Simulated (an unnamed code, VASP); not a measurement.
## PbS in VASP and in the unnamed code

The input INCAR:

```
SYSTEM = PbS
  PREC = Accurate
  ENCUT = 520
  EDIFF = 1E-6
  ISMEAR = 0
  SIGMA = 0.01
  LREAL = .False.
  LASPH = .True.
  NELM = 100
  ALGO = Normal
  ISIF = 2
  LWAVE = .False.
  LCHARG = .False.
  GGA = PS
  NBANDS = 28
```

Contents of KPOINTS:

```
regular mesh
0
Gamma
  6 6 4
  0 0 0
```

POSCAR

```
PbS
1.0
    2.0972842750     -3.6357652463      0.0000000000
    2.0972842750      3.6357652463      0.0000000000
    0.0000000000      0.0000000000      7.7082165937
Pb S
2 2
Direct
    0.0010316600      0.9989683400      0.4867318100
    0.9989683400      0.0010316600      0.9867318100
    0.6671454800      0.3328545200      0.6924681900
    0.3328545200      0.6671454800      0.1924681900
```

Input for the unnamed code:

```yaml
crystal:
  lattice:
    - [2.0972842750407468, -3.6357652462604513, 0.0]
    - [2.0972842750407468, 3.6357652462604513, 0.0]
    - [0.0, 0.0, 7.708216593707387]
  atoms:
    - { symbol: Pb, position: [0.00103166, 0.99896834, 0.48673181] }
    - { symbol: Pb, position: [0.99896834, 0.00103166, 0.98673181] }
    - { symbol: S, position: [0.66714548, 0.33285452, 0.69246819] }
    - { symbol: S, position: [0.33285452, 0.66714548, 0.19246819] }
basis:
  ecutwfc: 500.0
kpoints:
  mp_grid:
    grid: [6, 6, 4]
hamiltonian:
  xc: pbesol
  pseudopotentials:
    kind: paw
scf:
  occupations:
    method: fixed
output:
  stress: true
```

Alike in both runs: task single point; functional PBEsol; k mesh 6 × 6 × 4; no spin polarisation.

|  | VASP | unnamed code |
| --- | --- | --- |
| version | VASP 6.6.1 | unnamed code |
| potentials or method | VASP PAW PBE potentials, release 64 (Pb_d, S), cutoff 520 eV | plane waves, PAW |
| occupations | gaussian, width 0.01 eV | fixed |
| valence electrons in the cell | 40 | 40 |

VASP gave:

```
pressure (GPa)                                                : -4.3
traceless stress, the component that is largest in VASP (GPa) : -0.38
```

Estimate the unnamed code's values.

pressure (GPa): -4.2; traceless stress, the component that is largest in VASP (GPa): -0.38.

VASP's potentials were made for PBE, not for PBEsol.

Spin-orbit coupling is off throughout.
